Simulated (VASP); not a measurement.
# Li5NbO5 (C2/m) in VASP: a series of runs, part 2 of 2

VASP 6.6.1. Earlier steps stand in the parts before.

**4. Single point, r2SCAN (biaxial strain in the a-b plane: +1.5 %)**

Input file POSCAR:

```
Li5NbO5
1.0
    4.9086579086     -2.0351360313      0.0023718855
    4.9086579086      2.0351360313      0.0023718855
   -1.8939371291      0.0000000000      5.4292431102
Li Nb O
5 1 5
Direct
    0.7125211951      0.7125211951      0.3443682403
    0.6909067330      0.6909067330      0.8616028655
    0.0000000000      0.0000000000      0.5000000000
    0.3090932670      0.3090932670      0.1383971345
    0.2874788049      0.2874788049      0.6556317597
    0.0000000000      0.0000000000      0.0000000000
    0.8537799533      0.8537799533      0.1737288567
    0.8423584656      0.8423584656      0.6820998110
    0.5000000000      0.5000000000      0.0000000000
    0.1576415344      0.1576415344      0.3179001890
    0.1462200467      0.1462200467      0.8262711433
```

Input file INCAR.step1:

```
SYSTEM = Li5NbO5
PREC = Accurate
ENCUT = 520
ISMEAR = 0
SIGMA = 0.02
LREAL = .False.
LASPH = .True.
NELM = 80
NBANDS = 40
GGA = PE
ALGO = Normal
EDIFF = 1E-4
LWAVE = .True.
LCHARG = .False.
```

Input file INCAR.step2:

```
SYSTEM = Li5NbO5
PREC = Accurate
ENCUT = 520
EDIFF = 1E-6
ISMEAR = 0
SIGMA = 0.02
LREAL = .False.
LASPH = .True.
NELM = 80
ALGO = Normal
ISIF = 2
LWAVE = .False.
LCHARG = .True.
METAGGA = R2SCAN
LMIXTAU = .True.
LELF = .True.
LVHAR = .True.
NBANDS = 40
ISTART = 1
```

Input file KPOINTS:

```
Automatic mesh
0
Gamma
  6 6 4
  0 0 0
```

On the command line:

```bash
cat potpaw_PBE.64/Li_sv/POTCAR potpaw_PBE.64/Nb_sv/POTCAR potpaw_PBE.64/O/POTCAR > POTCAR
cp INCAR.step1 INCAR
mpirun -np 1 vasp_std > vasp.out
cp INCAR.step2 INCAR
mpirun -np 1 vasp_std > vasp.out
```

Run time: 17 min. Hardware: 1 thread of Intel Xeon Platinum 8488C (Sapphire Rapids), shared host; peak memory 0.39 GiB.

It converged, with:

- Free energy: -94.0693 eV
- Largest force: 0.285 eV/Å
- Band gap on the k mesh: 3.58 eV (least direct gap 3.66 eV)

Forces in eV/Å, atoms in the order of the input:
```
Li   0.019  0.000 -0.070
Li   0.007  0.000  0.004
Li   0.000  0.000  0.000
Li  -0.007  0.000 -0.004
Li  -0.019  0.000  0.070
Nb   0.000  0.000  0.000
O    0.279  0.000 -0.059
O    0.045  0.000 -0.025
O    0.000  0.000  0.000
O   -0.045  0.000  0.025
O   -0.279  0.000  0.059
```

Levels at points of the mesh, in eV from the valence-band top:
```tsv
k point	band 26	band 27	band 28	band 29	band 30	band 31	band 32	band 33
(0.00, 0.00, 0.00)	-0.52	-0.29	-0.18	-0.04	3.62	3.85	4.75	5.14
(0.50, 0.00, 0.00)	-0.46	-0.30	-0.10	-0.07	4.62	5.17	5.36	5.41
(0.50, 0.50, 0.00)	-1.12	-1.05	-0.51	-0.06	3.62	4.12	4.13	5.84
(0.00, 0.00, 0.50)	-1.09	-0.86	-0.59	-0.29	3.77	4.13	4.88	5.97
(0.50, 0.00, 0.50)	-0.80	-0.51	-0.34	-0.15	4.81	5.16	5.34	6.03
(0.50, 0.50, 0.50)	-0.69	-0.62	-0.58	-0.28	3.58	3.82	4.89	6.49
```

Caveat: the cell differs from its parent crystal (biaxial strain in the a-b plane: +1.5 %); the cutoff is under 1.25 times the usual one of these potentials, so pressure, stress and relaxed cells hold a basis-set (Pulay) error; the PAW data sets were made with another functional, which shifts forces and pressure a little. A k mesh can miss the band edges.

**5. Single point, r2SCAN**

This run uses another cell than the first one, of 9.66 Å³/atom.

Input file POSCAR:

```
Li5NbO5
1.0
    4.8361161282     -2.0050601290      0.0023368885
    4.8361161282      2.0050601290      0.0023368885
   -1.8660104389      0.0000000000      5.4785718418
Li Nb O
5 1 5
Direct
    0.7125211891      0.7125211891      0.3443682467
    0.6909067327      0.6909067327      0.8616028509
    0.0000000000      0.0000000000      0.5000000000
    0.3090932673      0.3090932673      0.1383971491
    0.2874788109      0.2874788109      0.6556317533
    0.0000000000      0.0000000000      0.0000000000
    0.8537799495      0.8537799495      0.1737288555
    0.8423584698      0.8423584698      0.6820998100
    0.5000000000      0.5000000000      0.0000000000
    0.1576415302      0.1576415302      0.3179001900
    0.1462200505      0.1462200505      0.8262711445
```

Input file INCAR.step1:

```
SYSTEM = Li5NbO5
ALGO = Normal
EDIFF = 1E-4
ENCUT = 520
GGA = PE
ISMEAR = 0
LASPH = .TRUE.
LCHARG = .FALSE.
LREAL = .FALSE.
LWAVE = .TRUE.
NBANDS = 40
NELM = 100
PREC = Accurate
SIGMA = 0.02
```

Input file INCAR.step2:

```
SYSTEM = Li5NbO5
ALGO = Normal
EDIFF = 1E-6
ENCUT = 520
ISIF = 2
ISMEAR = 0
ISTART = 1
LASPH = .TRUE.
LCHARG = .FALSE.
LMIXTAU = .TRUE.
LREAL = .FALSE.
LWAVE = .FALSE.
METAGGA = R2SCAN
NBANDS = 40
NELM = 100
PREC = Accurate
SIGMA = 0.02
```

Input file KPOINTS:

```
k-points
0
G
  6 6 4
  0 0 0
```

On the command line:

```bash
cat potpaw_PBE.64/Li_sv/POTCAR potpaw_PBE.64/Nb_sv/POTCAR potpaw_PBE.64/O/POTCAR > POTCAR
cp INCAR.step1 INCAR
mpirun -np 1 vasp_std > vasp.out
cp INCAR.step2 INCAR
mpirun -np 1 vasp_std > vasp.out
```

It took 32 min on 1 thread of AMD EPYC 7R43 (Zen 3), shared host; peak memory 0.33 GiB.

It converged, with:

```yaml
Free_energy: -94.1167 eV
Largest_force: 0.047 eV/Å
Band_gap_on_the_k_mesh: 3.62 eV (least direct gap 3.68 eV)
```

Forces in eV/Å, atoms in the order of the input:
```
Li   0.047  0.000 -0.005
Li  -0.016  0.000 -0.018
Li   0.000  0.000  0.000
Li   0.016  0.000  0.018
Li  -0.047  0.000  0.005
Nb   0.000  0.000  0.000
O   -0.017  0.000 -0.012
O   -0.010  0.000 -0.029
O    0.000  0.000  0.000
O    0.010  0.000  0.029
O    0.017  0.000  0.012
```

Levels at points of the mesh, in eV from the valence-band top:
```tsv
k point	band 25	band 26	band 27	band 28	band 29	band 30	band 31	band 32	band 33	band 34
(0.00, 0.00, 0.00)	-1.14	-0.54	-0.30	-0.13	-0.06	3.62	3.94	4.80	5.23	6.90
(0.50, 0.00, 0.00)	-0.58	-0.42	-0.37	-0.11	-0.09	4.68	5.34	5.44	5.55	8.95
(0.50, 0.50, 0.00)	-1.19	-1.13	-1.09	-0.58	-0.10	3.70	4.11	4.12	6.00	7.01
(0.00, 0.00, 0.50)	-1.15	-1.14	-0.90	-0.63	-0.24	3.86	4.12	4.96	6.02	6.97
(0.50, 0.00, 0.50)	-1.01	-0.78	-0.48	-0.36	-0.17	4.88	5.30	5.49	6.10	9.12
(0.50, 0.50, 0.50)	-1.20	-0.67	-0.61	-0.58	-0.24	3.66	3.82	4.92	6.54	6.85
```

Caveat: the cutoff is under 1.25 times the usual one of these potentials, so pressure, stress and relaxed cells hold a basis-set (Pulay) error; the PAW data sets were made with another functional, which shifts forces and pressure a little. A k mesh can miss the band edges.

**6. Single point, r2SCAN**

This run uses another cell than the first one, of 9.66 Å³/atom.

POSCAR is that of step 5.

Input file INCAR.step1:

```
  PREC = Accurate
  ENCUT = 520
  ISMEAR = 0
  SIGMA = 0.02
  LREAL = False
  LASPH = True
  NELM = 60
  NBANDS = 40
  GGA = PE
  ALGO = Normal
  EDIFF = 1E-4
  LWAVE = True
  LCHARG = False
```

Input file INCAR.step2:

```
  PREC = Accurate
  ENCUT = 520
  EDIFF = 1E-6
  ISMEAR = 0
  SIGMA = 0.02
  LREAL = False
  LASPH = True
  NELM = 60
  ALGO = Normal
  ISIF = 2
  LWAVE = False
  LCHARG = False
  METAGGA = R2SCAN
  LMIXTAU = True
  NBANDS = 40
  ISTART = 1
```

Input file KPOINTS:

```
Automatic mesh
0
Gamma
  6 6 4
```

Potentials or basis: VASP PAW PBE potentials, release 64 (Li_sv, Nb_sv, O).

On the command line:

```bash
cat potpaw_PBE.64/Li_sv/POTCAR potpaw_PBE.64/Nb_sv/POTCAR potpaw_PBE.64/O/POTCAR > POTCAR
cp INCAR.step1 INCAR
mpirun -np 1 vasp_std > vasp.out
cp INCAR.step2 INCAR
mpirun -np 1 vasp_std > vasp.out
```

OUTCAR:

```text
PREC = Accurate
   ENCUT = 520
   EDIFF = 1E-6
   ISMEAR = 0
   LREAL = False
   LASPH = True
   NELM = 60
   ISIF = 2
   METAGGA = R2SCAN
   ISTART = 1

 ion  position               nearest neighbor table
   1  0.713  0.713  0.344-   7 1.93   8 1.95  10 2.07  10 2.07
   2  0.691  0.691  0.862-   7 1.98  11 2.05  11 2.05   8 2.05   9 2.24   4 2.59   4 2.59
   3  0.000  0.000  0.500-   7 1.96  11 1.96  10 2.11   8 2.11
   4  0.309  0.309  0.138-  11 1.98   7 2.05   7 2.05  10 2.05   9 2.24   2 2.59   2 2.59
   5  0.287  0.287  0.656-  11 1.93  10 1.95   8 2.07   8 2.07
   6  0.000  0.000  0.000-   8 1.98  10 1.98   7 1.98  11 1.98   9 2.01   9 2.01
   7  0.854  0.854  0.174-   1 1.93   3 1.96   2 1.98   6 1.98   4 2.05   4 2.05
   8  0.842  0.842  0.682-   1 1.95   6 1.98   2 2.05   5 2.07   5 2.07   3 2.11
   9  0.500  0.500  0.000-   6 2.01   6 2.01   2 2.24   4 2.24
  10  0.158  0.158  0.318-   5 1.95   6 1.98   4 2.05   1 2.07   1 2.07   3 2.11
  11  0.146  0.146  0.826-   5 1.93   3 1.96   4 1.98   6 1.98   2 2.05   2 2.05

  LATTYP: Found a base centered monoclinic cell.
 ALAT       =     9.6722333856
 B/A-ratio  =     0.4146012713
 C/A-ratio  =     0.5983765043
 COS(beta)  =    -0.3219557175

  Lattice vectors:

 A1 = (   4.8361161282,  -2.0050601290,   0.0023368885)
 A2 = (   4.8361161282,   2.0050601290,   0.0023368885)
 A3 = (  -1.8660104389,   0.0000000000,   5.4785718418)

Analysis of symmetry for initial positions (statically):
=====================================================================
 Subroutine PRICEL returns:
 Original cell was already a primitive cell.

 Routine SETGRP: Setting up the symmetry group for a
 base centered monoclinic supercell.

 Subroutine GETGRP returns: Found  4 space group operations
 (whereof  4 operations were pure point group operations)
 out of a pool of  4 trial point group operations.

[... 154 lines left out ...]
  Fermi-wavevector in a.u.,A,eV,Ry     =   1.337888  2.528242 24.353680  1.789945
  Thomas-Fermi vector in A             =   2.466402
   LORBIT       =      0    0 simple, 1 ext, 2 COOP (PROOUT), +10 PAW based schemes
   METAGGA = R2SCAN    functional components
   LHFCALC =     F    Hartree Fock is set to
   AEXX    =    0.0000 exact exchange contribution
   IVDW    =     0    specifies the selected vdW correction
   LEPSILON=     F    determine dielectric tensor
   LRPA    =     F    only Hartree local field effects (RPA)
 non-spin polarized calculation
 Gauss-broadening in eV      SIGMA  =   0.02
  energy-cutoff  :      520.00
  volume of cell :      106.27
 maximum number of plane-waves:      2880
   NGX = 19   NGY = 19   NGZ = 21

 number of electron      58.0000013 magnetization

 Free energy of the ion-electron system (eV)
  ---------------------------------------------------
  ext. energy  EPLUGINS =         0.00000000
  ---------------------------------------------------
  free energy    TOTEN  =       -94.11669801 eV

  energy without entropy =      -94.11669801  energy(sigma->0) =      -94.11669801

 E-fermi :   2.4805     XC(G=0): -10.5867

 val. band max:        2.2179375121   @ k =  -0.3333   0.1667  -0.0000
 cond. band min:       5.8403331465   @ k =   0.0000   0.0000   0.0000
 fundamental gap:      3.6223956344
 Fermi energy:         2.4804737257

 k-point     1 :       0.0000    0.0000    0.0000
  band No.  band energies     occupation
      1     -53.8706      2.00000
      2     -42.3872      2.00000
      3     -42.1125      2.00000
      4     -42.0715      2.00000
      5     -41.7105      2.00000
      6     -41.6782      2.00000
[... 1021 lines left out ...]
     39      13.8072      0.00000
     40      13.9911      0.00000

 [... further k-points ...]
[... 5 lines left out ...]
  --------------------------------------------------------------------------------------
  -------------------------------------------------------------------------------------
  Total       -0.2584070     -0.2492003     -0.1376261      0.0000000      0.0000000      0.0481838
  in kB       -3.8960269     -3.7572166     -2.0750018      0.0000000      0.0000000      0.7264716
  external PRESSURE =      -3.2427484 kB  Pullay stress =       0.0000000 kB

 VOLUME and BASIS-vectors are now :
 -----------------------------------------------------------------------------
  energy-cutoff  :      520.00
  volume of cell :      106.27
      direct lattice vectors                 reciprocal lattice vectors
     4.836116128 -2.005060129  0.002336888     0.103371736 -0.249369080  0.035208581
     4.836116128  2.005060129  0.002336888     0.103371736  0.249369080  0.035208581
    -1.866010439  0.000000000  5.478571842    -0.000088187  0.000000000  0.182499285

 POSITION                                       TOTAL-FORCE (eV/Angst)
 -----------------------------------------------------------------------------------
      6.24908      0.00000      1.88998         0.046648      0.000000     -0.004905
      5.07485      0.00000      4.72358        -0.016365      0.000000     -0.017623
     -0.93301      0.00000      2.73929         0.000000      0.000000      0.000000
      2.73137      0.00000      0.75966         0.016365      0.000000      0.017623
      1.55715      0.00000      3.59327        -0.046648      0.000000      0.004905
      0.00000      0.00000      0.00000        -0.000000      0.000000      0.000000
      7.93378      0.00000      0.95578        -0.016696      0.000000     -0.011801
      6.87468      0.00000      3.74087        -0.010259      0.000000     -0.028597
      4.83612      0.00000      0.00234        -0.000000      0.000000      0.000000
      0.93154      0.00000      1.74238         0.010259      0.000000      0.028597
     -0.12756      0.00000      4.52747         0.016696      0.000000      0.011801
 -----------------------------------------------------------------------------------
    total drift:                                0.000000     -0.000000      0.000000

  FREE ENERGIE OF THE ION-ELECTRON SYSTEM (eV)
  ---------------------------------------------------
  free  energy   TOTEN  =       -94.1166980146 eV

  energy  without entropy=      -94.1166980146  energy(sigma->0) =      -94.11669801
```

OUTCAR.step1:

```text
PREC = Accurate
   ENCUT = 520
   ISMEAR = 0
   LREAL = False
   LASPH = True
[... 1290 lines left out ...]
      6.87468      0.00000      3.74087        -0.070023     -0.000000     -0.181850
      4.83612      0.00000      0.00234         0.000000      0.000000     -0.000000
      0.93154      0.00000      1.74238         0.070023     -0.000000      0.181850
     -0.12756      0.00000      4.52747         0.116049     -0.000000     -0.116101
 -----------------------------------------------------------------------------------
    total drift:                                0.000000     -0.000000      0.000000

  FREE ENERGIE OF THE ION-ELECTRON SYSTEM (eV)
  ---------------------------------------------------
  free  energy   TOTEN  =       -69.8267874626 eV

  energy  without entropy=      -69.8267874626  energy(sigma->0) =      -69.82678746
```

It took 30 min on 1 thread of AMD EPYC 7R43 (Zen 3), shared host; peak memory 0.34 GiB.

Results:

```yaml
Free_energy: -94.1167 eV
Largest_force: 0.047 eV/Å
Band_gap_on_the_k_mesh: 3.62 eV (least direct gap 3.68 eV)
```

Forces in eV/Å, atoms in the order of the input:
```
Li   0.047  0.000 -0.005
Li  -0.016  0.000 -0.018
Li   0.000  0.000  0.000
Li   0.016  0.000  0.018
Li  -0.047  0.000  0.005
Nb   0.000  0.000  0.000
O   -0.017  0.000 -0.012
O   -0.010  0.000 -0.029
O    0.000  0.000  0.000
O    0.010  0.000  0.029
O    0.017  0.000  0.012
```

Caveat: the cutoff is under 1.25 times the usual one of these potentials, so pressure, stress and relaxed cells hold a basis-set (Pulay) error; the PAW data sets were made with another functional, which shifts forces and pressure a little. A k mesh can miss the band edges.

**7. Relaxation of shape and atoms at fixed volume, r2SCAN (9.37 Å³/atom)**

This run uses another cell than the first one, of 9.37 Å³/atom.

Input file POSCAR:

```
Li5NbO5
1.0
    4.7872631678     -1.9848056120      0.0023132270
    4.7872631678      1.9848056120      0.0023132270
   -1.8471606364      0.0000000000      5.4232289727
Li Nb O
5 1 5
Direct
    0.7125211951      0.7125211951      0.3443682403
    0.6909067330      0.6909067330      0.8616028655
    0.0000000000      0.0000000000      0.5000000000
    0.3090932670      0.3090932670      0.1383971345
    0.2874788049      0.2874788049      0.6556317597
    0.0000000000      0.0000000000      0.0000000000
    0.8537799533      0.8537799533      0.1737288567
    0.8423584656      0.8423584656      0.6820998110
    0.5000000000      0.5000000000      0.0000000000
    0.1576415344      0.1576415344      0.3179001890
    0.1462200467      0.1462200467      0.8262711433
```

Input file INCAR.step1:

```
  PREC = Accurate
  ENCUT = 600
  ISMEAR = 0
  SIGMA = 0.02
  LREAL = False
  LASPH = True
  NELM = 60
  GGA = PE
  ALGO = Normal
  EDIFF = 1E-4
  LWAVE = True
  LCHARG = False
  KPAR = 4
```

Input file INCAR.step2:

```
  PREC = Accurate
  ENCUT = 600
  EDIFF = 1E-6
  ISMEAR = 0
  SIGMA = 0.02
  LREAL = False
  LASPH = True
  NELM = 60
  ALGO = Normal
  ISIF = 4
  LWAVE = False
  LCHARG = False
  METAGGA = R2SCAN
  LMIXTAU = True
  IBRION = 2
  NSW = 50
  EDIFFG = -0.01
  ISTART = 1
  KPAR = 4
```

KPOINTS is that of step 6.

On the command line:

```bash
cat potpaw_PBE.64/Li_sv/POTCAR potpaw_PBE.64/Nb_sv/POTCAR potpaw_PBE.64/O/POTCAR > POTCAR
cp INCAR.step1 INCAR
mpirun -np 4 vasp_std > vasp.out
cp INCAR.step2 INCAR
mpirun -np 4 vasp_std > vasp.out
```

It took 68 min on 4 MPI ranks of Oxide Virtual Turin-like, shared host; peak memory 0.41 GiB.

Results (log left out):

| Property | Result |
| --- | --- |
| Free energy | -94.1056 eV |
| Energy gained by relaxing | 1.5 meV/atom |
| Ionic steps | 15 |
| Pressure after relaxing | 2.9 GPa |
| Largest force after relaxing | 0.008 eV/Å |
| Band gap on the k mesh | 3.65 eV (least direct gap 3.67 eV) |

Forces in eV/Å, atoms in the order of the input:
```
Li   0.002  0.000 -0.008
Li   0.001  0.000 -0.001
Li   0.000  0.000  0.000
Li  -0.001  0.000  0.001
Li  -0.002  0.000  0.008
Nb   0.000  0.000  0.000
O    0.005  0.000 -0.004
O   -0.001  0.000 -0.006
O    0.000  0.000  0.000
O    0.001  0.000  0.006
O   -0.005  0.000  0.004
```

Step by step:
| step | energy change (eV) | largest force (eV/Å) | pressure (GPa) | volume (Å³) |
| --- | --- | --- | --- | --- |
| 1 | 0.0000 | 0.4559 | 4.35 | 103.08 |
| 2 | -0.0072 | 0.3061 | 2.54 | 103.08 |
| 3 | -0.0118 | 0.0989 | 3.22 | 103.08 |
| 4 | -0.0118 | 0.0985 | 3.20 | 103.08 |
| 5 | -0.0145 | 0.0566 | 3.07 | 103.08 |
| 6 | -0.0154 | 0.0477 | 2.98 | 103.08 |
| 7 | -0.0156 | 0.0485 | 2.93 | 103.08 |
| 8 | -0.0161 | 0.0397 | 2.97 | 103.08 |
| 9 | -0.0161 | 0.0379 | 2.98 | 103.08 |
| 10 | -0.0161 | 0.0559 | 3.00 | 103.08 |
| 11 | -0.0164 | 0.0394 | 2.95 | 103.08 |
| 12 | -0.0164 | 0.0333 | 2.93 | 103.08 |
| 13 | -0.0165 | 0.0133 | 2.91 | 103.08 |
| 14 | -0.0165 | 0.0126 | 2.91 | 103.08 |
| 15 | -0.0165 | 0.0078 | 2.91 | 103.08 |

Final structure:
```cif
data_structure
_symmetry_space_group_name_H-M 'P 1'
_symmetry_Int_Tables_number 1
_cell_length_a 5.1674
_cell_length_b 5.1674
_cell_length_c 5.7276
_cell_angle_alpha 107.281
_cell_angle_beta 107.281
_cell_angle_gamma 45.389
_cell_volume 103.08
loop_
_atom_site_label
_atom_site_type_symbol
_atom_site_fract_x
_atom_site_fract_y
_atom_site_fract_z
_atom_site_occupancy
Li1 Li 0.71082 0.71082 0.34286 1
Li2 Li 0.68940 0.68940 0.85976 1
Li3 Li 0.00000 0.00000 0.50000 1
Li4 Li 0.31060 0.31060 0.14024 1
Li5 Li 0.28918 0.28918 0.65714 1
Nb1 Nb 0.00000 0.00000 0.00000 1
O1 O 0.85202 0.85202 0.17385 1
O2 O 0.84134 0.84134 0.67919 1
O3 O 0.50000 0.50000 0.00000 1
O4 O 0.15866 0.15866 0.32081 1
O5 O 0.14798 0.14798 0.82615 1
```

Levels at points of the mesh, in eV from the valence-band top:
```tsv
k point	band 27	band 28	band 29	band 30	band 31	band 32
(0.00, 0.00, 0.00)	-0.31	-0.11	-0.02	3.65	4.00	4.90
(0.50, 0.00, 0.00)	-0.33	-0.13	-0.10	4.75	5.43	5.45
(0.50, 0.50, 0.00)	-1.12	-0.57	-0.08	3.74	4.16	4.18
(0.00, 0.00, 0.50)	-0.89	-0.65	-0.22	3.92	4.18	5.06
(0.50, 0.00, 0.50)	-0.45	-0.39	-0.20	4.96	5.39	5.58
(0.50, 0.50, 0.50)	-0.58	-0.58	-0.21	3.69	3.85	4.99
```

Caveat: the cutoff is under 1.25 times the usual one of these potentials, so pressure, stress and relaxed cells hold a basis-set (Pulay) error; the PAW data sets were made with another functional, which shifts forces and pressure a little. A k mesh can miss the band edges.

**8. Summary**

```tsv
task	cell	cutoff (eV)	gap on the mesh (eV)	largest force (eV/Å)
single point	a = 5.157, b = 5.157, c = 5.825 Å, angles 106.9, 106.9, 45.0°, 11 atoms	520	3.61	0.34
single point	a = 5.235, b = 5.235, c = 5.788 Å, angles 107.3, 107.3, 45.0°, 11 atoms	520	3.62	0.05
single point	a = 5.314, b = 5.314, c = 5.750 Å, angles 107.7, 107.7, 45.0°, 11 atoms	520	3.58	0.29
relaxation of shape and atoms at fixed volume	relaxed from a = 5.182, b = 5.182, c = 5.729 Å, angles 107.3, 107.3, 45.0°, 11 atoms	600	3.65	0.01
```

Alike in all rows: level r2SCAN; potentials or basis VASP PAW PBE potentials, release 64 (Li_sv, Nb_sv, O); no spin polarisation; k mesh 6 × 6 × 4; smearing gaussian 0.02 eV.

Caveats: the cutoff is under 1.25 times the usual one of these potentials, so pressure, stress and relaxed cells hold a basis-set (Pulay) error; the PAW data sets were made with another functional, which shifts forces and pressure a little.

Total energies depend on the potentials used, so only differences within one code and one set of settings carry meaning.
